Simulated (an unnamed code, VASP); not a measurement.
## Two plane-wave programs on Au

```
CELL_PARAMETERS angstrom
2.88763 0.00000 0.00000
-1.44381 2.50076 0.00000
0.00000 0.00000 26.78869
ATOMIC_POSITIONS crystal
Au 0.66667 0.33333 0.27997
Au 0.33333 0.66667 0.36798
Au 0.00000 0.00000 0.45599
Au 0.66667 0.33333 0.54401
Au 0.33333 0.66667 0.63202
Au 0.00000 0.00000 0.72003
```

Alike in both runs: task single point; functional PBEsol; k mesh 12 × 12 × 1; occupations gaussian, width 0.1 eV; no spin polarisation.

|  | VASP | unnamed code |
| --- | --- | --- |
| version | VASP 6.6.1 | unnamed code |
| potentials or method | VASP PAW PBE potentials, release 64 (Au) | scalar-relativistic, plane waves, PAW |
| plane-wave cutoff (eV) | 520 | 420 |
| valence electrons in the cell | 66 | 114 |

```tsv
	VASP	unnamed code	unnamed code less VASP
gap on the k mesh at the Fermi level (eV)	none	none	-
rms of the force components (eV/Å)	0.063	0.065	+0.0013
work function, face that differs most (eV)	5.28	5.28	-0.001
```

VASP's potentials were made for PBE, not for PBEsol. Atom by atom the forces differ by 0.003 eV/Å (rms over components). A gap of «none» marks a metal or a gap that the smearing closes. The functional is the same, so the differences come from potentials, cutoffs and numerics. VASP's potentials hold 66 valence electrons a cell and the unnamed code's 114, so a difference there can come from the potentials and not from the codes.

Neither program's run includes spin-orbit coupling.

Cost of the runs:

- unnamed code: 10 s of wall time on 1 thread of an AMD EPYC 9R45 (Zen 5), started by `dft run input.yaml --threads 1 --pin off --max-ram 2560MiB --backend cpu --events-out ev --progress --plain --runs-dir out`.

Each time is that of a single run on a shared host, so it is rough. A time includes anything else that the run computed. The unnamed code was a development build. These times show the scale of the cost.
